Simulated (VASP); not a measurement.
# H13C7 in VASP: a series of runs, part 2 of 2

VASP 6.6.1. The steps go on from the part before.

## 4. Single point, PBE+D3(BJ)

This run uses another cell than the first one, of 5.20 Å³/atom.

Contents of INCAR:

```
PREC = Accurate
ENCUT = 520
EDIFF = 1E-6
ISMEAR = -1
SIGMA = 0.05
LREAL = Auto
LASPH = True
NELM = 120
ALGO = Normal
ISIF = 2
LWAVE = False
LCHARG = False
GGA = PE
IVDW = 12
NBANDS = 67
GGA_COMPAT = False
```

Contents of KPOINTS:

```
regular mesh
0
Gamma
  1 1 1
```

Contents of POSCAR:

```
H13C7
1.0
    5.9884670000     -0.3685970000     -0.0620140000
   -0.3685970000      4.7679900000      0.2384700000
   -0.0620140000      0.2384700000      7.3383190000
C H
14 26
Direct
    0.6435801975      0.2194013089      0.6190232875
    0.7186348326      0.4077713383      0.5146852010
    0.2400672011      0.3680203222      0.2464495917
    0.2369639834      0.3691662464      0.4221211983
    0.3842908720      0.4525983955      0.8641080164
    0.4100471565      0.7128669368      0.7900353318
    1.0253486527      1.0116688202      0.7573850779
    0.8794977168      0.8002937784      0.7136641394
    0.5126716763      0.8917235133      0.3633180181
    0.5317401970      0.9084293020      0.1816413542
    0.7232628274      0.3410984705      0.1452527028
    0.7977449889      0.3593839089     -0.0209354381
    1.0055886454      0.8301484376      0.3087076313
    1.0174938439      0.7999387610      0.1301847830
    0.8003548739      0.5406049641      0.4197984772
    0.6010590827      0.1292131392      0.7529736198
    0.3246291784      0.5495747751      0.1718887469
    0.2188472702      0.1534001343      0.1889384019
    0.3047340262      0.5463472258      0.4887236918
    0.1300146758      0.2159313571      0.5240259492
    0.4054548128      0.3799992931      1.0043888039
    0.3444443802      0.2602897932      0.7829162328
    0.4227948054      0.8908917281      0.8838765726
    0.4041213659      0.7950716189      0.6531823505
    1.1668512155      0.9676872419      0.8427674968
    1.0034617434      1.2359914322      0.7178185903
    0.9340329496      0.5873998250      0.7387312930
    0.7155244236      0.8388773666      0.6431889164
    0.6230503579      0.7769282360      0.4489807228
    0.3824678504      1.0127706678      0.4142914665
    0.6257941760      0.7732174625      0.1038819424
    0.4395068151      1.0360136253      0.0838608142
    0.5727209887      0.3580732624      0.2118233057
    0.8571471939      0.3324309567      0.2445356104
    0.7107378047      0.3823368227     -0.1451013737
    0.9734089698      0.3481779273     -0.0340220978
    0.8888387169      0.9672757456      0.3571191437
    1.1259088517      0.7514167893      0.3998779216
    0.8952192871      0.9017776708      0.0402911358
    1.1174109562      0.6749083682      0.0646537340
```

Potentials or basis: VASP PAW PBE potentials, release 64 (C, H).

On the command line:

```bash
cat potpaw_PBE.64/C/POTCAR potpaw_PBE.64/H/POTCAR > POTCAR
mpirun -np 1 vasp_gam > vasp.out
```

OUTCAR:

```text
PREC = Accurate
   ENCUT = 520
   EDIFF = 1E-6
   ISMEAR = -1
   LREAL = Auto
   LASPH = True
   NELM = 120
   ISIF = 2
   GGA = PE
   IVDW = 12
 IVDW          = 12

 ion  position               nearest neighbor table
   1  0.644  0.219  0.619-  16 1.06   2 1.18
   2  0.719  0.408  0.515-  15 0.99   1 1.18
   3  0.240  0.368  0.246-  17 1.06  18 1.13   4 1.29
   4  0.237  0.369  0.422-  19 1.04  20 1.14   3 1.29
   5  0.384  0.453  0.864-  21 1.07  22 1.13   6 1.31
   6  0.410  0.713  0.790-  24 1.05  23 1.13   5 1.31
   7  0.025  0.012  0.757-  25 1.08  26 1.11   8 1.30
   8  0.879  0.800  0.714-  27 1.11  28 1.13   7 1.30
   9  0.513  0.892  0.363-  29 1.08  30 1.12  10 1.34
  10  0.532  0.908  0.182-  32 1.10  31 1.11   9 1.34
  11  0.723  0.341  0.145-  33 1.05  34 1.08  12 1.30
  12  0.798  0.359  0.979-  35 1.05  36 1.07  11 1.30
  13  0.006  0.830  0.309-  38 1.06  37 1.11  14 1.34
  14  0.017  0.800  0.130-  40 1.05  39 1.11  13 1.34
  15  0.800  0.541  0.420-   2 0.99
  16  0.601  0.129  0.753-   1 1.06
  17  0.325  0.550  0.172-   3 1.06
[... 269 lines left out ...]
 Fermi energy:         3.5446197766

 k-point     1 :       0.0000    0.0000    0.0000
  band No.  band energies     occupation
      1     -14.1639      2.00000
      2     -12.9458      2.00000
      3     -12.3179      2.00000
      4     -12.1355      2.00000
      5     -11.9746      2.00000
      6     -11.5074      2.00000
[... 45 lines left out ...]
     52       9.4241      0.00000
     53       9.7324      0.00000
 [bands above 53 left out]

------------------------ aborting loop because EDIFF is reached ----------------------------------------

 Edisp (eV)   -4.32531

 E8    (eV) :    -1.0465

  FORCE on cell =-STRESS in cart. coord.  units (eV):
  Direction    XX          YY          ZZ          XY          YZ          ZX
  --------------------------------------------------------------------------------------
  -------------------------------------------------------------------------------------
  Total      32.64225    27.17025    35.10047     9.42172    -3.20986    -0.41719
  in kB     251.21169   209.09968   270.12993    72.50866   -24.70278    -3.21068
  external pressure =      243.48 kB  Pullay stress =        0.00 kB

 VOLUME and BASIS-vectors are now :
 -----------------------------------------------------------------------------
  energy-cutoff  :      520.00
  volume of cell :      208.19
      direct lattice vectors                 reciprocal lattice vectors
     5.988467000 -0.368597000 -0.062014000     0.167793320  0.012921610  0.000998065
    -0.368597000  4.767990000  0.238470000     0.012921610  0.211068499 -0.006749800
    -0.062014000  0.238470000  7.338319000     0.000998065 -0.006749800  0.136498770

 POSITION                                       TOTAL-FORCE (eV/Angst)
 -----------------------------------------------------------------------------------
      3.73480      0.95650      4.55500        -0.859229     -1.948190      1.991975
      4.12130      1.80210      3.82960        -0.128704      0.072917      0.097646
      1.28670      1.72500      1.88140         0.651427     -2.451856     -1.329076
      1.25680      1.77350      3.17100        -1.987541     -1.571649      2.855106
      2.08090      2.22240      6.42520        -0.508713     -1.555417     -0.683191
      2.14380      3.43620      5.94210        -0.469248      0.794124      1.952097
[... 32 lines left out ...]
      5.02610      3.97930      0.45520         0.763851     -0.213051      0.312639
      0.45033      3.19010      0.62811         0.548792     -0.345732     -0.280373
 -----------------------------------------------------------------------------------
    total drift:                                0.004034     -0.031861      0.002388

  FREE ENERGIE OF THE ION-ELECTRON SYSTEM (eV)
  ---------------------------------------------------
  free  energy   TOTEN  =      -207.5858189837 eV

  energy  without entropy=     -207.5858189814  energy(sigma->0) =     -207.58581898
```

OSZICAR:

```text
N       E                     dE             d eps       ncg     rms          rms(c)
DAV:   1     0.450801184851E+03    0.45080E+03   -0.45162E+04   134   0.119E+03
DAV:   2    -0.175308880579E+03   -0.62611E+03   -0.58812E+03   172   0.272E+02
DAV:   3    -0.221766080591E+03   -0.46457E+02   -0.45860E+02   172   0.724E+01
DAV:   4    -0.222499284524E+03   -0.73320E+00   -0.73198E+00   156   0.103E+01
DAV:   5    -0.222511017594E+03   -0.11733E-01   -0.11727E-01   172   0.131E+00    0.253E+01
DAV:   6    -0.206046500881E+03    0.16465E+02   -0.21266E+01   148   0.159E+01    0.133E+01
DAV:   7    -0.203409181883E+03    0.26373E+01   -0.10118E+01   164   0.111E+01    0.572E+00
DAV:   8    -0.203270599915E+03    0.13858E+00   -0.10233E+00   156   0.355E+00    0.799E-01
DAV:   9    -0.203257671605E+03    0.12928E-01   -0.10015E-01   156   0.124E+00    0.270E-01
DAV:  10    -0.203259781856E+03   -0.21103E-02   -0.13976E-02   164   0.403E-01    0.197E-01
DAV:  11    -0.203260382018E+03   -0.60016E-03   -0.19361E-03   156   0.166E-01    0.514E-02
DAV:  12    -0.203260496453E+03   -0.11443E-03   -0.25723E-04   172   0.700E-02    0.237E-02
DAV:  13    -0.203260513610E+03   -0.17157E-04   -0.38000E-05   156   0.233E-02    0.117E-02
DAV:  14    -0.203260513966E+03   -0.35626E-06   -0.44817E-06   172   0.967E-03
   1 F= -.20758582E+03 E0= -.20758582E+03  d E =-.228223E-08
```

It took 58 s on 1 thread of Intel Xeon (Emerald Rapids), shared host; peak memory 0.31 GiB.

What came out:

| Quantity | Value |
| --- | --- |
| Free energy | -207.5858 eV |
| Pressure | 24.3 GPa |
| Largest force | 3.817 eV/Å |
| Band gap on the k mesh | 2.14 eV |
| Dispersion energy per atom | -0.108 eV |

Forces on the atoms (eV/Å):
```
C   -0.859 -1.948  1.992
C   -0.129  0.073  0.098
C    0.651 -2.452 -1.329
C   -1.988 -1.572  2.855
C   -0.509 -1.555 -0.683
C   -0.469  0.794  1.952
C    0.141  1.125  0.320
C   -0.485 -0.870 -1.247
C   -0.943  0.750 -0.741
C    0.028 -0.948 -0.702
C    1.115  0.425  1.360
C    0.997 -0.649 -0.207
C   -0.535  1.135 -0.817
C   -2.408  1.048  0.726
H    1.624  1.839 -2.319
H   -0.134 -0.404 -0.735
H    0.348  0.436 -0.102
H   -0.885  1.798  0.100
H    0.597  1.210  0.664
H    1.297  0.277 -1.574
H   -0.289  0.674 -0.032
H    0.469  1.230  0.443
H    0.394 -0.665 -0.598
H   -0.323 -0.090 -1.232
H   -0.388  0.258 -0.410
H   -0.013 -0.296  0.614
H   -0.045  0.431 -0.154
H    1.445 -0.587  0.237
H   -0.480  0.044  0.128
H    1.042 -0.675  0.090
H    0.242  0.481  0.687
H   -0.519 -0.593  0.777
H   -0.983  0.690 -0.238
H    0.217 -0.336  0.249
H   -0.648  0.233 -0.416
H    0.311 -0.111  0.047
H    0.834 -0.548 -0.425
H   -0.037 -0.094  0.591
H    0.764 -0.213  0.313
H    0.549 -0.346 -0.280
```

Stress tensor (GPa, compression positive):
```
25.12  7.25 -0.32
 7.25 20.91 -2.47
-0.32 -2.47 27.01
```

Caveat: the k points lie up to 1.33 Å⁻¹ apart; the atoms stand as in a frame of molecular dynamics.

## 5. Single point, PBE+D3(BJ)

INCAR is that of step 4.

KPOINTS is that of step 4.

Contents of POSCAR:

```
H13C7
1.0
    8.2523720000      0.0000000000      0.0000000000
    0.0000000000      8.2523720000      0.0000000000
    0.0000000000      0.0000000000      8.2523720000
C H
14 26
Direct
    0.5971616403      0.2855179093      0.6013059033
    0.6601980618      0.4069860157      0.5413958556
    0.1798876735      0.5377120663      0.1368212679
    0.2022812350      0.4505977191      0.2693165068
    0.4891684476      0.5957075129      0.8858786298
    0.3903483750      0.6455477286      0.7687123169
    0.9413172358      0.9955077158      0.8335906331
    0.8165773429      0.9107805610      0.8878417018
    0.5008135843      0.9448434947      0.3956801753
    0.5575730226      0.9225953459      0.2489466059
    0.8238116265      0.3371273132      0.2152108509
    0.7906332870      0.3203563775      0.0581045062
    0.9691758927      0.7722749290      0.4345780825
    0.9738169826      0.8497556824      0.3009801303
    0.6937035800      0.5202867733      0.4736214024
    0.5973797594      0.1892183241      0.6879961301
    0.2256563325      0.6558841506      0.1221709346
    0.1186689112      0.4721430396      0.0351414115
    0.2611006872      0.4940034211      0.3802664252
    0.1497508837      0.3315289228      0.2876991003
    0.6082251261      0.6276013733      0.8820251923
    0.4410247139      0.4948395443      0.9689456559
    0.4339237252      0.7369638693      0.6835973948
    0.2654994225      0.6113878531      0.7555888174
    1.0584593133      0.9472185694      0.8574262042
    0.9295630396      1.1181391241      0.7712570398
    0.8457689498      0.8110758943      0.9685578886
    0.6901894389      0.9394632234      0.8642727206
    0.5388147796      1.0598286165      0.4639756909
    0.4132145279      0.8717978298      0.4551539848
    0.6571807475      1.0005971616      0.2026326491
    0.5158274494      0.8215819646      0.1699269010
    0.8328393340      0.4590074224      0.2647360056
    0.8111849539      0.2328663807      0.2877475712
    0.7792668581      0.4169225527     -0.0285736028
    0.7651618226      0.1992396853      0.0145533914
    0.8949548081      0.8128572003      0.5405476147
    1.0122665338      0.6455234931      0.4377044564
    0.9273212599      0.9696484841      0.2626517564
    1.0330484375      0.7839079479      0.1973977906
```

On the command line:

```bash
cat potpaw_PBE.64/C/POTCAR potpaw_PBE.64/H/POTCAR > POTCAR
mpirun -np 1 vasp_gam > vasp.out
```

It took 72 s on 1 thread of Intel Xeon 8481C, shared host; peak memory 0.55 GiB.

The run converged. Its results:

```
Free energy                : -214.7719 eV
Pressure                   : 0.7 GPa
Largest force              : 4.917 eV/Å
Band gap on the k mesh     : 4.72 eV
Dispersion energy per atom : -0.038 eV
```

Forces on the atoms (eV/Å):
```
C    1.646  1.577 -0.122
C   -0.723  0.211 -0.376
C   -0.644 -1.958 -0.841
C    0.034 -0.031  1.420
C   -3.688 -2.554  0.436
C    0.492  0.954 -0.038
C   -0.544  1.727 -0.825
C   -0.183 -0.147  0.208
C    0.588  2.413  1.349
C    0.710 -0.592 -1.491
C   -0.738  1.276 -1.358
C   -0.127 -0.590  0.228
C   -1.517 -1.871  3.734
C    0.829  1.389 -4.643
H   -0.442 -1.390  0.882
H   -0.491 -0.250 -0.032
H    0.496  1.132 -0.319
H    0.218  0.857  0.373
H    0.162  0.250 -0.252
H   -0.019 -0.342 -0.365
H    2.817  0.754  0.371
H    0.956  1.300 -0.619
H   -0.046 -0.047 -0.190
H   -0.533 -0.293  0.060
H    1.093  0.092  0.172
H    0.178 -1.422  0.297
H   -0.368 -0.500 -0.134
H   -0.135  0.099  0.168
H   -0.276 -1.438 -0.618
H   -0.847 -0.648  0.227
H   -0.721 -0.304 -0.009
H    0.338  0.409  0.336
H    0.422 -0.184  0.298
H    0.248 -0.803  1.186
H    0.137  0.474 -0.242
H    0.022 -0.132 -0.310
H    0.767 -0.073 -0.405
H    0.105  0.421  0.178
H    0.072 -0.403  0.747
H   -0.288  0.636  0.521
```

Stress tensor (GPa, compression positive):
```
 1.28 -0.07 -0.34
-0.07 -0.70 -0.35
-0.34 -0.35  1.59
```

Levels at points of the mesh, in eV from the valence-band top:
| k point | band 37 | band 38 | band 39 | band 40 | band 41 | band 42 | band 43 | band 44 | band 45 | band 46 |
| --- | --- | --- | --- | --- | --- | --- | --- | --- | --- | --- |
| (0.00, 0.00, 0.00) | -0.54 | -0.49 | -0.25 | -0.21 | 0.00 | 4.72 | 4.86 | 5.04 | 5.10 | 5.39 |

Caveat: the k points lie up to 0.76 Å⁻¹ apart.

## 6. The runs side by side

| task | cell | gap on the mesh (eV) | pressure (GPa) | largest force (eV/Å) |
| --- | --- | --- | --- | --- |
| single point | a = 8.252 Å, 40 atoms, atomic positions A | 4.60 | 0.5 | 0.27 |
| relaxation of the atoms | atoms relaxed from a = 8.252 Å, 40 atoms, atomic positions B | 4.56 | 0.5 | 0.25 |
| single point | a = 6.000, b = 4.788, c = 7.342 Å, angles 85.3, 91.2, 98.0°, 40 atoms, atomic positions C | 2.14 | 24.3 | 3.82 |
| single point | a = 8.252 Å, 40 atoms, atomic positions D | 4.72 | 0.7 | 4.92 |

Alike in all rows: level PBE+D3(BJ); potentials or basis VASP PAW PBE potentials, release 64 (C, H); no spin polarisation; k mesh 1 × 1 × 1; cutoff (eV) 520; smearing fermi-dirac 0.05 eV.

Caveats: all runs use coarse meshes; the relaxation stopped at a loose force limit of 0.3 eV/Å, so its end isn't a converged minimum (at least some runs); the atoms stand as in a frame of molecular dynamics (at least some runs).

Total energies depend on the potentials used, so only differences within one code and one set of settings carry meaning.
